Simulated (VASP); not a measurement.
# W3N in VASP: notebook

W3N is run at these levels: PBEsol; tasks: single point.

Everything below comes from runs of VASP 6.6.1. Logs are shortened: lines on timing, memory, paths and dates and some standing lists are left out, and cuts for length are marked.

### Step 1. The cell of the first run

The cell holds a slab with vacuum, 4 atoms: a = 2.827 Å, b = 2.827 Å, c = 21.649 Å, α = 90.00°, β = 90.00°, γ = 120.00°.

### Step 2. Single point, PBEsol, collinear spin, ferromagnetic start

File INCAR:

```
SYSTEM = W3N
ALGO = Normal ; DIPOL = 0.5 0.5 0.366
EDIFF = 1E-6 ; ENCUT = 520
GGA = PS ; GGA_COMPAT = .FALSE.
IDIPOL = 3 ; ISIF = 2
ISMEAR = 0 ; ISPIN = 2
LASPH = .TRUE. ; LCHARG = .FALSE.
LDIPOL = .TRUE. ; LMAXMIX = 4
LORBIT = 11 ; LREAL = .FALSE.
LWAVE = .FALSE. ; MAGMOM = 0 0 0 3
NBANDS = 36 ; NELM = 200
NELMDL = -8 ; PREC = Accurate
SIGMA = 0.1
```

File KPOINTS:

```
k-points
0
G
  12 12 1
  0 0 0
```

File POSCAR:

```
W3N
1.0
    2.8270069230      0.0000000000      0.0000000000
   -1.4135034615      2.4482598120      0.0000000000
    0.0000000000      0.0000000000     21.6494001869
W N
3 1
Direct
    0.6666666667      0.3333333333      0.1847626246
    0.3333333333      0.6666666667      0.2921453723
    0.0000000000      0.0000000000      0.3995214700
    0.6666666667     -0.6666666667      0.5884412537
```

Potentials or basis: VASP PAW PBE potentials, release 64 (W_sv, N).

Started as:

```
$ cat potpaw_PBE.64/W_sv/POTCAR potpaw_PBE.64/N/POTCAR > POTCAR
$ mpirun -np 1 vasp_std > vasp.out
```

OUTCAR:

```text
SYSTEM = W3N
   EDIFF = 1E-6
   ENCUT = 520
   GGA = PS
   ISIF = 2
   ISMEAR = 0
   ISPIN = 2
   LASPH = .TRUE.
   LORBIT = 11
   LREAL = .FALSE.
   NELM = 200
   NELMDL = -8
   PREC = Accurate

 ion  position               nearest neighbor table
   1  0.667  0.333  0.185-   2 2.84   2 2.84   2 2.84
   2  0.333  0.667  0.292-   3 2.84   3 2.84   3 2.84   1 2.84   1 2.84   1 2.84
   3  0.000  0.000  0.400-   2 2.84   2 2.84   2 2.84
   4  0.667  0.333  0.588-

  LATTYP: Found a hexagonal cell.
 ALAT       =     2.8270069230
 C/A-ratio  =     7.6580640856

  Lattice vectors:

 A1 = (   2.8270069230,   0.0000000000,   0.0000000000)
 A2 = (  -1.4135034615,   2.4482598120,   0.0000000000)
 A3 = (   0.0000000000,   0.0000000000,  21.6494001869)

Analysis of symmetry for initial positions (statically):
=====================================================================
 Subroutine PRICEL returns:
 Original cell was already a primitive cell.

 Routine SETGRP: Setting up the symmetry group for a
 hexagonal supercell.

 Subroutine GETGRP returns: Found  6 space group operations
 (whereof  6 operations were pure point group operations)
 out of a pool of 24 trial point group operations.

The static configuration has the point symmetry C_3v.

Analysis of symmetry for dynamics (positions and initial velocities):
=====================================================================
 Subroutine PRICEL returns:
 Original cell was already a primitive cell.

 Routine SETGRP: Setting up the symmetry group for a
 hexagonal supercell.

 Subroutine GETGRP returns: Found  6 space group operations
 (whereof  6 operations were pure point group operations)
 out of a pool of 24 trial point group operations.

The dynamic configuration has the point symmetry C_3v.

Analysis of structural, dynamic, and magnetic symmetry:
=====================================================================
 Subroutine PRICEL returns:
 Original cell was already a primitive cell.

 Routine SETGRP: Setting up the symmetry group for a
 hexagonal supercell.

 Subroutine GETGRP returns: Found  6 space group operations
 (whereof  6 operations were pure point group operations)
 out of a pool of 24 trial point group operations.

The overall configuration has the point symmetry C_3v.

 Subroutine INISYM returns: Found  6 space group operations
 (whereof  6 operations are pure point group operations),
 and found     1 'primitive' translations

----------------------------------------------------------------------------------------

                                     Primitive cell

  volume of cell :     149.8409

  direct lattice vectors                    reciprocal lattice vectors
     2.827006923  0.000000000  0.000000000     0.353731005  0.204226691  0.000000000
    -1.413503461  2.448259812  0.000000000     0.000000000  0.408453382  0.000000000
     0.000000000  0.000000000 21.649400187     0.000000000  0.000000000  0.046190656

  length of vectors
     2.827006923  2.827006923 21.649400187     0.408453382  0.408453382  0.046190656

  position of ions in fractional coordinates (direct lattice)
     0.666666667  0.333333333  0.184762625
     0.333333333  0.666666667  0.292145372
     0.000000000  0.000000000  0.399521470
     0.666666667  0.333333333  0.588441254

  ion indices of the primitive-cell ions
   primitive index   ion index
                 1           1
                 2           2
                 3           3
                 4           4

----------------------------------------------------------------------------------------

 KPOINTS: k-points

Automatic generation of k-mesh.
 Grid dimensions read from file:
 generate k-points for:   12   12    1

 Generating k-lattice:

  Cartesian coordinates                     Fractional coordinates (reciprocal lattice)
     0.029477584  0.017018891  0.000000000     0.083333333  0.000000000  0.000000000
     0.000000000  0.034037782  0.000000000     0.000000000  0.083333333  0.000000000
     0.000000000  0.000000000  0.046190656     0.000000000  0.000000000  1.000000000

  Length of vectors
     0.034037782  0.034037782  0.046190656

  Shift w.r.t. Gamma in fractional coordinates (k-lattice)
     0.000000000  0.000000000  0.000000000

 Subroutine IBZKPT returns following result:
 ===========================================

 Found     19 irreducible k-points:

 Following reciprocal coordinates:
            Coordinates               Weight
  0.000000  0.000000  0.000000      1.000000
  0.083333  0.000000  0.000000      6.000000
  0.166667  0.000000  0.000000      6.000000
  0.250000  0.000000  0.000000      6.000000
  0.333333 -0.000000  0.000000      6.000000
  0.416667 -0.000000  0.000000      6.000000
[... 11 lines left out ...]
  0.333333  0.250000  0.000000     12.000000
  0.333333  0.333333  0.000000      2.000000
   k-points           NKPTS =     19   k-points in BZ     NKDIM =     19   number of bands    NBANDS=     36
   number of dos      NEDOS =    301   number of ions     NIONS =      4
   total plane-waves  NPLWV =  93312
   dimension x,y,z NGX =    24 NGY =   24 NGZ =  162
   dimension x,y,z NGXF=    48 NGYF=   48 NGZF=  324
   ions per type =               3   1
   NGX,Y,Z   is equivalent  to a cutoff of  14.11, 14.11, 12.44 a.u.
   NGXF,Y,Z  is equivalent  to a cutoff of  28.23, 28.23, 24.88 a.u.
 SYSTEM =  W3N
   PREC   = accura    normal or accurate (medium, high low for compatibility)
   ISTART =      0    job   : 0-new  1-cont  2-samecut
   ICHARG =      2    charge: 1-file 2-atom 10-const
   ISPIN  =      2    spin polarized calculation?
   LNONCOLLINEAR =      F non collinear calculations
   LSORBIT =      F    spin-orbit coupling
   LASPH  =      T    aspherical Exc in radial PAW
   ENCUT  =  520.0 eV  38.22 Ry    6.18 a.u.   5.26  5.26 40.25*2*pi/ulx,y,z
   NELM   =    200;   NELMIN=  2; NELMDL= -8     # of ELM steps
   EDIFF  = 0.1E-05   stopping-criterion for ELM
   LREAL  =      F    real-space projection
   EDIFFG = 0.1E-04   stopping-criterion for IOM
   NSW    =      0    number of steps for IOM
   IBRION =     -1    ionic relax: 0-MD 1-quasi-New 2-CG
   NFREE  =      0    steps in history (QN), initial steepest desc. (CG)
   ISIF   =      2    stress and relaxation
   ISYM   =      2    0-nonsym 1-usesym 2-fastsym
   POTIM  = 0.5000    time-step for ionic-motion
   TEBEG  =    0.0;   TEEND  =   0.0 temperature during run
   PSTRESS=    0.0 pullay stress
   NELECT =      47.0000    total number of electrons
   NUPDOWN=      -1.0000    fix difference up-down
   EMIN   =  10.00;   EMAX   =-10.00  energy-range for DOS
   EFERMI =   0.00;   METHOD = LEGACY
   ISMEAR =     0;   SIGMA  =   0.10  broadening in eV -4-tet -1-fermi 0-gaus
   EFERMI_NEDOS =   21; number of points for ismear=-14 and -15
   IALGO  =     38    algorithm
   IMIX   =      4    mixing-type and parameters
     AMIX     =   0.40;   BMIX     =  1.00
     AMIX_MAG =   1.60;   BMIX_MAG =  1.00
  volume/ion in A,a.u.               =      37.46       252.79
  Fermi-wavevector in a.u.,A,eV,Ry     =   1.112322  2.101985 16.833961  1.237261
  Thomas-Fermi vector in A             =   2.248895
   LORBIT       =     11    0 simple, 1 ext, 2 COOP (PROOUT), +10 PAW based schemes
   GGA     = PS    functional components
   LHFCALC =     F    Hartree Fock is set to
   AEXX    =    0.0000 exact exchange contribution
   IVDW    =     0    specifies the selected vdW correction
   LEPSILON=     F    determine dielectric tensor
   LRPA    =     F    only Hartree local field effects (RPA)
 spin polarized calculation
 Gauss-broadening in eV      SIGMA  =   0.10
  energy-cutoff  :      520.00
  volume of cell :      149.84
 maximum number of plane-waves:      4055
 NGX is ok and might be reduce to    24
   NGX = 11   NGY = 11   NGZ = 81

 dipolmoment           0.000000      0.000000     -0.010022 electrons x Angstroem

 number of electron      47.0000006 magnetization       2.9583585

 dipolmoment           0.000000      0.000000      0.037587 electrons x Angstroem

 Free energy of the ion-electron system (eV)
  ---------------------------------------------------
  ext. energy  EPLUGINS =         0.00000000
  ---------------------------------------------------
  free energy    TOTEN  =       -40.39204699 eV

  energy without entropy =      -40.37128082  energy(sigma->0) =      -40.38166391

 E-fermi :   0.2995     XC(G=0):  -6.3466

 val. band max:        0.2973479455   @ k =   0.5000   0.0000   0.0000
 cond. band min:       0.3183069380   @ k =   0.0833   0.0833   0.0000
 fundamental gap:      0.0209589925
 Fermi energy:         0.2995009882

 spin component 1

 k-point     1 :       0.0000    0.0000    0.0000
  band No.  band energies     occupation
      1     -73.4454      1.00000
      2     -73.3764      1.00000
      3     -73.3516      1.00000
      4     -38.1246      1.00000
      5     -37.7257      1.00000
      6     -37.2748      1.00000
[... 711 lines left out ...]
     34       7.8081      0.00000
     35       9.4716      0.00000
 Fermi energy:         0.2995009882

 spin component 2

 k-point     1 :       0.0000    0.0000    0.0000
  band No.  band energies     occupation
      1     -73.4448      1.00000
      2     -73.3760      1.00000
      3     -73.3475      1.00000
      4     -38.1218      1.00000
      5     -37.7224      1.00000
      6     -37.2716      1.00000
[... 711 lines left out ...]
     34       7.8093      0.00000
     35       9.4904      0.00000
 [bands above 35 left out]

------------------------ aborting loop because EDIFF is reached ----------------------------------------

 vacuum level on the upper side and lower side of the slab       (xc-potential included)         0.419        -0.557

  FORCE on cell =-STRESS in cart. coord.  units (eV):
  Direction    XX          YY          ZZ          XY          YZ          ZX
  --------------------------------------------------------------------------------------
  -------------------------------------------------------------------------------------
  Total       -6.3599312     -6.3599312     -0.2713662      0.0000000     -0.0000000      0.0000000
  in kB      -68.0037331    -68.0037331     -2.9015903      0.0000000     -0.0000000      0.0000000
  external PRESSURE =     -46.3030189 kB  Pullay stress =       0.0000000 kB

 VOLUME and BASIS-vectors are now :
 -----------------------------------------------------------------------------
  energy-cutoff  :      520.00
  volume of cell :      149.84
      direct lattice vectors                 reciprocal lattice vectors
     2.827006923  0.000000000  0.000000000     0.353731005  0.204226691  0.000000000
    -1.413503461  2.448259812  0.000000000     0.000000000  0.408453382  0.000000000
     0.000000000  0.000000000 21.649400187     0.000000000  0.000000000  0.046190656

 POSITION                                       TOTAL-FORCE (eV/Angst)
 -----------------------------------------------------------------------------------
      1.41350      0.81609      4.00000         0.000000     -0.000000     -0.050034
     -0.00000      1.63217      6.32477        -0.000000     -0.000000      0.031515
      0.00000      0.00000      8.64940        -0.000000      0.000000      0.112256
      1.41350      0.81609     12.73940        -0.000000      0.000000     -0.093736
 -----------------------------------------------------------------------------------
    total drift:                               -0.000000      0.000000     -0.000257

  FREE ENERGIE OF THE ION-ELECTRON SYSTEM (eV)
  ---------------------------------------------------
  free  energy   TOTEN  =       -40.3920469894 eV

  energy  without entropy=      -40.3712808215  energy(sigma->0) =      -40.38166391

 vacuum level on the upper side and lower side of the slab         6.218         5.179

 total charge

# of ion       s       p       d       tot
------------------------------------------
    1        2.420   6.215   3.319  11.954
    2        2.403   6.332   3.323  12.059
    3        2.420   6.212   3.319  11.951
    4        1.356   1.930   0.000   3.287
--------------------------------------------------
tot          8.600  20.689   9.962  39.250

 magnetization (x)

# of ion       s       p       d       tot
------------------------------------------
    1        0.001   0.002   0.014   0.017
    2        0.000   0.001   0.001   0.001
    3       -0.000  -0.004  -0.002  -0.007
    4        0.047   1.901   0.000   1.948
--------------------------------------------------
tot          0.048   1.899   0.012   1.959
```

Run time: 15 min. Hardware: 1 thread of Oxide Virtual Turin-like, shared host; peak memory 0.41 GiB.

Results:

| Property | Result |
| --- | --- |
| Free energy | -40.3920 eV |
| Largest force | 0.112 eV/Å |
| Net moment | 2.96 μB per cell |
| Site moments | W +0.02, +0.00, -0.01; N +1.95 μB |
| Valence electrons inside the program's atomic spheres | W 11.95, 12.06 (each value once); N 3.29 |

Forces in eV/Å, atoms in the order of the input:
```
W    0.000  0.000 -0.050
W    0.000  0.000  0.032
W    0.000  0.000  0.112
N    0.000  0.000 -0.094
```

Levels at points of the mesh, in eV from the Fermi level:
Spin up:
```tsv
k point	band 22	band 23	band 24	band 25	band 26	band 27	band 28	band 29
(0.00, 0.00, 0.00)	-0.45	-0.45	-0.32	-0.22	-0.22	0.03	0.03	0.70
(0.50, 0.00, 0.00)	-1.12	-0.43	-0.16	0.88	1.77	2.02	2.96	4.05
```
Spin down:
```tsv
k point	band 19	band 20	band 21	band 22	band 23	band 24	band 25	band 26
(0.00, 0.00, 0.00)	-0.62	-0.62	-0.56	-0.22	-0.22	0.03	0.03	0.34
(0.50, 0.00, 0.00)	-1.45	-0.43	-0.15	0.00	0.86	1.77	1.99	2.45
```

Caveat: the PAW data sets were made with another functional, which shifts forces and pressure a little; spin-orbit coupling is left out, which moves the levels of the heavy elements.

### Step 3. Single point, PBEsol, collinear spin, ferromagnetic start

File INCAR:

```
SYSTEM = W3N
PREC     = Accurate       ! precision mode
ENCUT    = 520            ! plane-wave cutoff, eV
EDIFF    = 1E-6           ! SCF threshold, eV
ISMEAR   = 0              ! smearing method
SIGMA    = 0.1            ! smearing width, eV
LREAL    = .FALSE.        ! projectors in reciprocal space
LASPH    = .TRUE.         ! aspherical terms in the spheres
NELM     = 200            ! most SCF steps
ALGO     = Normal         ! electronic algorithm
ISIF     = 2              ! what is computed and relaxed
LWAVE    = .FALSE.        ! write WAVECAR
LCHARG   = .FALSE.        ! write CHGCAR
ISPIN    = 2              ! spin polarisation
MAGMOM   = 0 0 0 3        ! initial moments
LORBIT   = 11             ! projections on sites
LMAXMIX  = 4              ! l up to which the mixer works
LDIPOL   = .TRUE.       
IDIPOL   = 3            
DIPOL    = 0.5 0.5 0.348
GGA      = PS             ! functional
NBANDS   = 36             ! bands
GGA_COMPAT= .FALSE.      
NELMDL   = -8
```

File KPOINTS:

```
regular mesh
0
G
  12 12 1
  0 0 0
```

POSCAR, as its differences from that of step 2:

```diff
@@ -11,2 +11,2 @@
     0.0000000000      0.0000000000      0.3995214700
-    0.6666666667     -0.6666666667      0.5884412537
+    0.0000000000      0.0000000000      0.5145362038
```

Potentials or basis: VASP PAW PBE potentials, release 64 (W_sv, N).

Started as:

```
$ cat potpaw_PBE.64/W_sv/POTCAR potpaw_PBE.64/N/POTCAR > POTCAR
$ mpirun -np 1 vasp_std > vasp.out
```

It took 19 min on 1 thread of Oxide Virtual Turin-like, shared host; peak memory 0.41 GiB.

The run converged. Its results:

- Free energy: -41.7407 eV
- Largest force: 2.706 eV/Å
- Net moment: 2.12 μB per cell
- Site moments: W +0.00, +0.06, -0.05; N +1.46 μB
- Valence electrons inside the program's atomic spheres: W 11.95, 12.07, 11.93; N 3.28

Forces on the atoms (eV/Å):
```
W    0.000  0.000 -0.052
W    0.000  0.000 -0.079
W    0.000  0.000  2.706
N    0.000  0.000 -2.575
```

Levels at points of the mesh, in eV from the Fermi level:
Spin up:
| k point | band 21 | band 22 | band 23 | band 24 | band 25 | band 26 | band 27 | band 28 |
| --- | --- | --- | --- | --- | --- | --- | --- | --- |
| (0.00, 0.00, 0.00) | -0.63 | -0.28 | -0.28 | -0.02 | -0.02 | 0.11 | 0.11 | 0.16 |
| (0.50, 0.00, 0.00) | -1.35 | -0.68 | -0.08 | -0.03 | 1.08 | 1.80 | 2.26 | 3.54 |
Spin down:
| k point | band 18 | band 19 | band 20 | band 21 | band 22 | band 23 | band 24 | band 25 | band 26 | band 27 |
| --- | --- | --- | --- | --- | --- | --- | --- | --- | --- | --- |
| (0.00, 0.00, 0.00) | -1.16 | -0.84 | -0.60 | -0.60 | -0.27 | -0.27 | -0.04 | -0.04 | 0.31 | 2.39 |
| (0.50, 0.00, 0.00) | -2.79 | -1.61 | -0.77 | -0.58 | -0.16 | 0.95 | 1.25 | 1.62 | 2.44 | 3.02 |

Caveat: the PAW data sets were made with another functional, which shifts forces and pressure a little; spin-orbit coupling is left out, which moves the levels of the heavy elements.

### Step 4. Single point, PBEsol, collinear spin, ferromagnetic start

File INCAR:

```
  PREC = Accurate
  ENCUT = 520
  EDIFF = 1E-6
  ISMEAR = 0
  SIGMA = 0.1
  LREAL = F
  LASPH = T
  NELM = 200
  ALGO = Normal
  ISIF = 2
  LWAVE = F
  LCHARG = F
  ISPIN = 2
  MAGMOM = 0 0 0 3
  LORBIT = 11
  LMAXMIX = 4
  LDIPOL = T
  IDIPOL = 3
  DIPOL = 0.5 0.5 0.358
  GGA = PS
  NBANDS = 36
  GGA_COMPAT = F
  NELMDL = -8
```

File KPOINTS:

```
Automatic mesh
0
Gamma
  12 12 1
```

POSCAR, as its differences from that of step 3:

```diff
@@ -11,2 +11,2 @@
     0.0000000000      0.0000000000      0.3995214700
-    0.0000000000      0.0000000000      0.5145362038
+    0.0000000000      0.0000000000      0.5561077943
```

Started as:

```
$ cat potpaw_PBE.64/W_sv/POTCAR potpaw_PBE.64/N/POTCAR > POTCAR
$ mpirun -np 1 vasp_std > vasp.out
```

Run time: 16 min. Hardware: 1 thread of Oxide Virtual Turin-like, shared host; peak memory 0.41 GiB.

The run converged. Its results:

| Quantity | Value |
| --- | --- |
| Free energy | -40.5709 eV |
| Largest force | 0.508 eV/Å |
| Net moment | 2.89 μB per cell |
| Site moments | W +0.04, +0.02, -0.02; N +1.89 μB |
| Valence electrons inside the program's atomic spheres | W 11.95, 12.06, 11.94; N 3.28 |

Forces on the atoms (eV/Å):
```
W    0.000  0.000 -0.084
W    0.000  0.000  0.050
W    0.000  0.000  0.508
N    0.000  0.000 -0.475
```

Levels at points of the mesh, in eV from the Fermi level:
Spin up:
```
           k point  band 21  band 22  band 23  band 24  band 25  band 26  band 27  band 28  band 29  band 30
(0.00, 0.00, 0.00)    -0.61    -0.23    -0.23    -0.22    -0.22    -0.11     0.02     0.02     1.21     2.42
(0.50, 0.00, 0.00)    -1.44    -0.90    -0.38    -0.16     0.91     1.77     2.05     3.06     4.05     4.65
```
Spin down:
| k point | band 20 | band 21 | band 22 | band 23 | band 24 | band 25 |
| --- | --- | --- | --- | --- | --- | --- |
| (0.00, 0.00, 0.00) | -0.60 | -0.60 | -0.21 | -0.21 | 0.03 | 0.03 |
| (0.50, 0.00, 0.00) | -0.44 | -0.14 | 0.02 | 0.97 | 1.77 | 1.89 |

Caveat: the PAW data sets were made with another functional, which shifts forces and pressure a little; spin-orbit coupling is left out, which moves the levels of the heavy elements.

### Step 5. Overview

| cell | gap on the mesh (eV) | moment (μB) | largest force (eV/Å) |
| --- | --- | --- | --- |
| as given, atomic positions A | none | 2.96 | 0.11 |
| as given, atomic positions B | none | 2.12 | 2.71 |
| as given, atomic positions C | none | 2.89 | 0.51 |

Alike in all rows: task single point; level PBEsol; potentials or basis VASP PAW PBE potentials, release 64 (W_sv, N); spin collinear, ferromagnetic start; k mesh 12 × 12 × 1; cutoff (eV) 520; smearing gaussian 0.1 eV.

Caveats: the PAW data sets were made with another functional, which shifts forces and pressure a little; spin-orbit coupling is left out, which moves the levels of the heavy elements.

Total energies depend on the potentials used, so only differences within one code and one set of settings carry meaning.

The gap in the log of VASP goes by the Fermi energy; the results here count the filled bands.